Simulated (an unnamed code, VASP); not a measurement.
## Two plane-wave programs on Hf

```xyz
2
Lattice="0.0000 3.1462 3.1462 3.1462 0.0000 3.1462 3.1462 3.1462 0.0000" Properties=species:S:1:pos:R:3 pbc="T T T"
Hf    0.7866    0.7866    0.7866
Hf    5.5059    5.5059    5.5059
```

Alike in both runs: task single point; functional r2SCAN; k mesh 10 × 10 × 10; occupations fermi-dirac, width 0.1 eV; no spin polarisation.

|  | VASP | unnamed code |
| --- | --- | --- |
| version | VASP 6.6.1 | unnamed code |
| potentials or method | VASP PAW PBE potentials, release 64 (Hf_pv) | plane waves (500 eV) with PAW, scalar-relativistic |
| plane-wave cutoff (eV) | 520 | 500 |
| valence electrons in the cell | 20 | 52 |

```csv
,VASP,unnamed code,unnamed code less VASP
pressure (GPa),2.1,2.2,+0.11
```

VASP's potentials were made for PBE, not for r2SCAN. VASP's potentials hold 20 valence electrons a cell and the unnamed code's 52, so a difference there can come from the potentials and not from the codes.

Spin-orbit coupling is off throughout.

Cost of the runs:

|  | VASP | unnamed code |
| --- | --- | --- |
| wall time | not given | 21 s |
| run on | 1 core | 1 thread |
| processor | Intel Xeon 6975P-C (Granite Rapids) | Intel Xeon Platinum 8259CL (Skylake/Cascade Lake) |
| launch command | `mpirun -np 1 vasp_std > vasp.out` | `dft run input.yaml --threads 1 --pin off --max-ram 3584MiB --backend cpu --events-out ev --progress --plain --runs-dir out` |

Each time is that of a single run on a host shared with other jobs, which can slow it. A run may also have computed things that aren't shown. The unnamed code was a development build.
